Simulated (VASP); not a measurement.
# SiRu (P2_13) in VASP: single point with PBE

Aim: the single point of SiRu with PBE.

Program: VASP 6.6.1. These are calculated values, not measurements. Logs are shortened: lines on timing, memory, paths and dates and some standing lists are left out, and cuts for length are marked.

## (1) The cell of the first run

Symmetry: P2_13, No. 198, cubic system. Conventional cell: a = 4.705 Å, b = 4.705 Å, c = 4.705 Å, α = 90.00°, β = 90.00°, γ = 90.00°. Within 3.1 Å of Si (site symmetry 3) lie 7 Ru at 2.38 to 2.70 Å and 6 Si at 2.92 Å. Ru (site symmetry 3) has 7 Si at 2.38 to 2.70 Å and 6 Ru at 2.88 Å within 3.1 Å.

## (2) Single point, PBE, non-collinear spin, zero start, spin-orbit coupling

INCAR reads:

```
SYSTEM = SiRu
PREC = Accurate
ENCUT = 500
EDIFF = 1E-6
ISMEAR = -1
SIGMA = 0.02
LREAL = .FALSE.
LASPH = .TRUE.
NELM = 200
ALGO = Normal
ISIF = 2
LWAVE = .FALSE.
LCHARG = .FALSE.
MAGMOM = 0 0 0 0 0 0 0 0 0 0 0 0 0 0 0 0 0 0 0 0 0 0 0 0
LORBIT = 11
LSORBIT = .TRUE.
GGA_COMPAT = .FALSE.
LORBMOM = .TRUE.
LMAXMIX = 4
GGA = PE
NBANDS = 90
```

KPOINTS reads:

```
Automatic mesh
0
G
  6 6 6
  0 0 0
```

POSCAR reads:

```
SiRu
1.0
    4.7048235973      0.0000000000      0.0000000000
    0.0000000000      4.7048235973      0.0000000000
    0.0000000000      0.0000000000      4.7048235973
Si Ru
4 4
Direct
    0.1624240179      0.3375759821      0.6624240179
    0.3375759821      0.6624240179      0.1624240179
    0.6624240179      0.1624240179      0.3375759821
    0.8375759821      0.8375759821      0.8375759821
    0.8705990398      0.6294009602      0.3705990398
    0.6294009602      0.3705990398      0.8705990398
    0.3705990398      0.8705990398      0.6294009602
    0.1294009602      0.1294009602      0.1294009602
```

Potentials or basis: VASP PAW PBE potentials, release 64 (Si, Ru_pv).

Started as:

```sh
$ cat potpaw_PBE.64/Si/POTCAR potpaw_PBE.64/Ru_pv/POTCAR > POTCAR
$ mpirun -np 1 vasp_ncl > vasp.out
```

OUTCAR:

```text
SYSTEM = SiRu
   PREC = Accurate
   ENCUT = 500
   EDIFF = 1E-6
   ISMEAR = -1
   LREAL = .FALSE.
   LASPH = .TRUE.
   NELM = 200
   ISIF = 2
   LORBIT = 11
   LSORBIT = .TRUE.
   GGA = PE

 ion  position               nearest neighbor table
   1  0.162  0.338  0.662-   5 2.38   6 2.41   7 2.41   8 2.41   7 2.70   8 2.70   6 2.70   2 2.92
                             2 2.92   3 2.92   4 2.92   3 2.92   4 2.92
   2  0.338  0.662  0.162-   6 2.38   5 2.41   7 2.41   8 2.41   5 2.70   7 2.70   8 2.70   1 2.92
                             1 2.92   3 2.92   3 2.92   4 2.92   4 2.92
   3  0.662  0.162  0.338-   7 2.38   6 2.41   5 2.41   8 2.41   6 2.70   5 2.70   8 2.70   1 2.92
                             4 2.92   2 2.92   2 2.92   1 2.92   4 2.92
   4  0.838  0.838  0.838-   8 2.38   6 2.41   7 2.41   5 2.41   6 2.70   5 2.70   7 2.70   2 2.92
                             3 2.92   1 2.92   3 2.92   1 2.92   2 2.92
   5  0.871  0.629  0.371-   1 2.38   2 2.41   3 2.41   4 2.41   3 2.70   4 2.70   2 2.70   8 2.88
                             6 2.88   6 2.88   8 2.88   7 2.88   7 2.88
   6  0.629  0.371  0.871-   2 2.38   1 2.41   3 2.41   4 2.41   1 2.70   3 2.70   4 2.70   8 2.88
                             5 2.88   5 2.88   7 2.88   7 2.88   8 2.88
   7  0.371  0.871  0.629-   3 2.38   2 2.41   1 2.41   4 2.41   2 2.70   1 2.70   4 2.70   8 2.88
                             8 2.88   5 2.88   6 2.88   6 2.88   5 2.88
   8  0.129  0.129  0.129-   4 2.38   2 2.41   3 2.41   1 2.41   2 2.70   1 2.70   3 2.70   5 2.88
                             6 2.88   7 2.88   7 2.88   5 2.88   6 2.88

  LATTYP: Found a simple cubic cell.
 ALAT       =     4.7048235973

  Lattice vectors:

 A1 = (   4.7048235973,   0.0000000000,   0.0000000000)
 A2 = (   0.0000000000,   4.7048235973,   0.0000000000)
 A3 = (   0.0000000000,   0.0000000000,   4.7048235973)

Analysis of symmetry for initial positions (statically):
=====================================================================
 Subroutine PRICEL returns:
 Original cell was already a primitive cell.

 Routine SETGRP: Setting up the symmetry group for a
 simple cubic supercell.

 Subroutine GETGRP returns: Found 12 space group operations
 (whereof  3 operations were pure point group operations)
 out of a pool of 48 trial point group operations.

The static configuration has the point symmetry C_3 .
 The point group associated with its full space group is T   .

Analysis of symmetry for dynamics (positions and initial velocities):
=====================================================================
 Subroutine PRICEL returns:
 Original cell was already a primitive cell.

 Routine SETGRP: Setting up the symmetry group for a
 simple cubic supercell.

 Subroutine GETGRP returns: Found 12 space group operations
 (whereof  3 operations were pure point group operations)
 out of a pool of 48 trial point group operations.

The dynamic configuration has the point symmetry C_3 .
 The point group associated with its full space group is T   .

Analysis of structural, dynamic, and magnetic symmetry:
=====================================================================
 Subroutine PRICEL returns:
 Original cell was already a primitive cell.

 Routine SETGRP: Setting up the symmetry group for a
 simple cubic supercell.

 Subroutine GETGRP returns: Found 12 space group operations
 (whereof  3 operations were pure point group operations)
 out of a pool of 48 trial point group operations.

The overall configuration has the point symmetry C_3 .
 The point group associated with its full space group is T   .

 Subroutine INISYM returns: Found 12 space group operations
 (whereof  3 operations are pure point group operations),
 and found     1 'primitive' translations

----------------------------------------------------------------------------------------

                                     Primitive cell

  volume of cell :     104.1430

  direct lattice vectors                    reciprocal lattice vectors
     4.704823597  0.000000000  0.000000000     0.212547820  0.000000000  0.000000000
     0.000000000  4.704823597  0.000000000     0.000000000  0.212547820  0.000000000
     0.000000000  0.000000000  4.704823597     0.000000000  0.000000000  0.212547820

  length of vectors
     4.704823597  4.704823597  4.704823597     0.212547820  0.212547820  0.212547820

  position of ions in fractional coordinates (direct lattice)
     0.162424018  0.337575982  0.662424018
     0.337575982  0.662424018  0.162424018
     0.662424018  0.162424018  0.337575982
     0.837575982  0.837575982  0.837575982
     0.870599040  0.629400960  0.370599040
     0.629400960  0.370599040  0.870599040
     0.370599040  0.870599040  0.629400960
     0.129400960  0.129400960  0.129400960

  ion indices of the primitive-cell ions
   primitive index   ion index
                 1           1
                 2           2
                 3           3
                 4           4
                 5           5
                 6           6
                 7           7
                 8           8

----------------------------------------------------------------------------------------

 KPOINTS: Automatic mesh
[... 128 lines left out ...]
      1     -32.6637      1.00000
      2     -32.6637      1.00000
      3     -32.6637      1.00000
      4     -32.6637      1.00000
      5     -32.6538      1.00000
      6     -32.6538      1.00000
[... 2077 lines left out ...]
     83      15.7750      0.00000
     84      15.8064      0.00000

 [... further k-points ...]

 [bands above 84 left out]

------------------------ aborting loop because EDIFF is reached ----------------------------------------

  FORCE on cell =-STRESS in cart. coord.  units (eV):
  Direction    XX          YY          ZZ          XY          YZ          ZX
  --------------------------------------------------------------------------------------
  -------------------------------------------------------------------------------------
  Total        3.2826680      3.2826680      3.2826680      0.0000000      0.0000000      0.0000000
  in kB       50.5018766     50.5018766     50.5018766      0.0000000      0.0000000      0.0000000
  external PRESSURE =      50.5018766 kB  Pullay stress =       0.0000000 kB

 VOLUME and BASIS-vectors are now :
 -----------------------------------------------------------------------------
  energy-cutoff  :      500.00
  volume of cell :      104.14
      direct lattice vectors                 reciprocal lattice vectors
     4.704823597  0.000000000  0.000000000     0.212547820  0.000000000  0.000000000
     0.000000000  4.704823597  0.000000000     0.000000000  0.212547820  0.000000000
     0.000000000  0.000000000  4.704823597     0.000000000  0.000000000  0.212547820

 POSITION                                       TOTAL-FORCE (eV/Angst)
 -----------------------------------------------------------------------------------
      0.76418      1.58824      3.11659        -0.046954      0.046954     -0.046954
      1.58824      3.11659      0.76418         0.046954     -0.046954     -0.046954
      3.11659      0.76418      1.58824        -0.046954     -0.046954      0.046954
      3.94065      3.94065      3.94065         0.046954      0.046954      0.046954
      4.09601      2.96122      1.74360        -0.078395      0.078395     -0.078395
      2.96122      1.74360      4.09601         0.078395     -0.078395     -0.078395
      1.74360      4.09601      2.96122        -0.078395     -0.078395      0.078395
      0.60881      0.60881      0.60881         0.078395      0.078395      0.078395
 -----------------------------------------------------------------------------------
    total drift:                                0.000000      0.000000      0.000000

  FREE ENERGIE OF THE ION-ELECTRON SYSTEM (eV)
  ---------------------------------------------------
  free  energy   TOTEN  =       -64.1540097596 eV

  energy  without entropy=      -64.1537922934  energy(sigma->0) =      -64.15390103

 orbital moment (x)

 # of ion     p       d       tot
 ----------------------------------------
  1         0.000   0.000   0.000
  2        -0.000   0.000  -0.000
  3         0.000   0.000   0.000
  4        -0.000   0.000  -0.000
  5         0.000  -0.000  -0.000
  6        -0.000   0.000   0.000
  7         0.000  -0.000  -0.000
  8        -0.000   0.000   0.000
 ----------------------------------------
           -0.000   0.000   0.000

 orbital moment (y)

 # of ion     p       d       tot
 ----------------------------------------
  1        -0.000   0.000  -0.000
  2         0.000   0.000   0.000
  3         0.000   0.000   0.000
  4        -0.000   0.000  -0.000
  5        -0.000   0.000   0.000
  6         0.000  -0.000  -0.000
  7         0.000  -0.000  -0.000
  8        -0.000   0.000   0.000
 ----------------------------------------
           -0.000   0.000   0.000

 orbital moment (z)

 # of ion     p       d       tot
 ----------------------------------------
  1         0.000   0.000   0.000
  2         0.000   0.000   0.000
  3        -0.000   0.000  -0.000
  4        -0.000   0.000  -0.000
  5         0.000  -0.000  -0.000
  6         0.000  -0.000  -0.000
  7        -0.000   0.000   0.000
  8        -0.000   0.000   0.000
 ----------------------------------------
            0.000   0.000   0.000

 Spin-Orbit-Coupling matrix elements

 Ion:    1  E_soc:     -0.0006015
 l=   1
     0.0000000    -0.0001003    -0.0001003
    -0.0001003     0.0000000    -0.0001003
    -0.0001003    -0.0001003     0.0000000
 l=   2
     0.0000000     0.0000000     0.0000000     0.0000000     0.0000000
     0.0000000     0.0000000     0.0000000     0.0000000     0.0000000
     0.0000000     0.0000000     0.0000000     0.0000000     0.0000000
     0.0000000     0.0000000     0.0000000     0.0000000     0.0000000
     0.0000000     0.0000000     0.0000000     0.0000000     0.0000000
 l=   3
     0.0000000     0.0000000     0.0000000     0.0000000     0.0000000     0.0000000     0.0000000
     0.0000000     0.0000000     0.0000000     0.0000000     0.0000000     0.0000000     0.0000000
     0.0000000     0.0000000     0.0000000     0.0000000     0.0000000     0.0000000     0.0000000
     0.0000000     0.0000000     0.0000000     0.0000000     0.0000000     0.0000000     0.0000000
[... 129 lines left out ...]
 l=   2
     0.0000000    -0.0011098     0.0000000    -0.0011098    -0.0045051
    -0.0011098     0.0000000    -0.0033687    -0.0011098    -0.0011364
     0.0000000    -0.0033687     0.0000000    -0.0033890     0.0000000
    -0.0011098    -0.0011098    -0.0033890     0.0000000    -0.0011161
    -0.0045051    -0.0011364     0.0000000    -0.0011161     0.0000000
 l=   3
     0.0000000     0.0000000     0.0000000     0.0000000     0.0000000     0.0000000     0.0000000
     0.0000000     0.0000000     0.0000000     0.0000000     0.0000000     0.0000000     0.0000000
     0.0000000     0.0000000     0.0000000     0.0000000     0.0000000     0.0000000     0.0000000
     0.0000000     0.0000000     0.0000000     0.0000000     0.0000000     0.0000000     0.0000000
     0.0000000     0.0000000     0.0000000     0.0000000     0.0000000     0.0000000     0.0000000
     0.0000000     0.0000000     0.0000000     0.0000000     0.0000000     0.0000000     0.0000000
     0.0000000     0.0000000     0.0000000     0.0000000     0.0000000     0.0000000     0.0000000

 total charge

# of ion       s       p       d       tot
------------------------------------------
    1        0.739   0.867   0.000   1.606
    2        0.739   0.867   0.000   1.606
    3        0.739   0.867   0.000   1.606
    4        0.739   0.867   0.000   1.606
    5        0.338   6.326   6.195  12.859
    6        0.338   6.326   6.195  12.859
    7        0.338   6.326   6.195  12.859
    8        0.338   6.326   6.195  12.859
--------------------------------------------------
tot          4.306  28.773  24.780  57.859

 magnetization (x)

# of ion       s       p       d       tot
------------------------------------------
    1        0.000  -0.000   0.000   0.000
    2       -0.000   0.000   0.000  -0.000
    3        0.000  -0.000   0.000   0.000
    4       -0.000   0.000   0.000  -0.000
    5        0.000   0.000   0.000   0.000
    6       -0.000  -0.000  -0.000  -0.000
    7        0.000   0.000   0.000   0.000
    8       -0.000  -0.000  -0.000  -0.000
--------------------------------------------------
tot          0.000   0.000  -0.000   0.000

 magnetization (y)

# of ion       s       p       d       tot
------------------------------------------
    1       -0.000   0.000   0.000  -0.000
    2        0.000  -0.000   0.000   0.000
    3        0.000  -0.000   0.000   0.000
    4       -0.000   0.000   0.000  -0.000
    5       -0.000  -0.000  -0.000  -0.000
    6        0.000   0.000   0.000   0.000
    7        0.000   0.000   0.000   0.000
    8       -0.000  -0.000  -0.000  -0.000
--------------------------------------------------
tot         -0.000  -0.000   0.000   0.000

 magnetization (z)

# of ion       s       p       d       tot
------------------------------------------
    1        0.000  -0.000   0.000   0.000
    2        0.000  -0.000   0.000   0.000
    3       -0.000   0.000   0.000  -0.000
    4       -0.000   0.000   0.000  -0.000
    5        0.000   0.000   0.000   0.000
    6        0.000   0.000   0.000   0.000
    7       -0.000  -0.000  -0.000  -0.000
    8       -0.000  -0.000  -0.000  -0.000
--------------------------------------------------
tot          0.000  -0.000  -0.000  -0.000
```

Run time: 4.5 min. Hardware: 1 thread of AMD EPYC 9R45 (Zen 5), shared host; peak memory 0.55 GiB.

What came out:

```yaml
Free_energy: -64.1540 eV
Pressure: 5.1 GPa
Largest_force: 0.136 eV/Å
Net_moment: 0.00 μB per cell
Valence_electrons_inside_the_program's_atomic_spheres: Si 1.61; Ru 12.86
```

Forces in eV/Å, atoms in the order of the input:
```
Si  -0.047  0.047 -0.047
Si   0.047 -0.047 -0.047
Si  -0.047 -0.047  0.047
Si   0.047  0.047  0.047
Ru  -0.078  0.078 -0.078
Ru   0.078 -0.078 -0.078
Ru  -0.078 -0.078  0.078
Ru   0.078  0.078  0.078
```

Moments on the atoms (μB; x, y, z):
```
Si  0.00 0.00 0.00
Si  0.00 0.00 0.00
Si  0.00 0.00 0.00
Si  0.00 0.00 0.00
Ru  0.00 0.00 0.00
Ru  0.00 0.00 0.00
Ru  0.00 0.00 0.00
Ru  0.00 0.00 0.00
```

Caveat: the cell stands under pressure.
